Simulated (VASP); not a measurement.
Runs of VASP 6.6.1 on Hf. The structure is that of space group P6_3/mmc (No. 194), or close to it. The cells are those of the table. 

| task | cell | k mesh | cutoff (eV) | gap on the mesh (eV) | pressure (GPa) |
| --- | --- | --- | --- | --- | --- |
| single point | a = 3.240, b = 3.240, c = 5.117 Å, angles 90.0, 90.0, 120.0°, 2 atoms | 16 × 16 × 10 | 520 | none | (b) |
| relaxation of shape and atoms at fixed volume | relaxed from a = 2.855, b = 2.855, c = 4.562 Å, angles 90.0, 90.0, 120.0°, 2 atoms | 18 × 18 × 10 | 600 | none | 60.8 |
| single point | a = 3.198, b = 3.198, c = 5.051 Å, angles 90.0, 90.0, 120.0°, 2 atoms | 16 × 16 × 10 | 520 | none | -0.6 |
| single point | a = 3.012, b = 3.012, c = 4.781 Å, angles 90.0, 90.0, 120.0°, 2 atoms | 18 × 18 × 10 | 520 | none | (a) |
| single point | a = 2.962, b = 2.962, c = 4.710 Å, angles 90.0, 90.0, 120.0°, 2 atoms | 18 × 18 × 10 | 520 | none | 34.9 |
| single point | a = 3.155, b = 3.155, c = 4.983 Å, angles 90.0, 90.0, 120.0°, 2 atoms | 16 × 16 × 10 | 520 | none | 4.3 |

Alike in all rows: level r2SCAN; potentials or basis VASP PAW PBE potentials, release 64 (Hf_pv); no spin polarisation; smearing gaussian 0.05 eV.

Question: Fill in the values left out.

Answer: (a) 25.1; (b) -4.7.

Caveats: the PAW data sets were made with another functional, which shifts forces and pressure a little; spin-orbit coupling is left out, which moves the levels of the heavy elements; the cell stands under pressure (at least some runs); the cell stands under tension (at least some runs).

A k mesh can miss the band edges, and the runs leave out spin-orbit coupling on Hf.

A gap of «none» marks levels without a gap at the run's occupations.

Wall time of the runs with 2 atoms in the input: r2SCAN single point (5 runs), 4.6 to 5.8 min each on one MPI rank of Intel Xeon Platinum 8488C (Sapphire Rapids); r2SCAN cell relaxation, 5.7 min on one MPI rank of Intel Xeon Platinum 8375C (Ice Lake). Launch command: `mpirun -np 1 vasp_std > vasp.out`. Each time covers all that its run computed. The hosts were shared, so the times are rough.
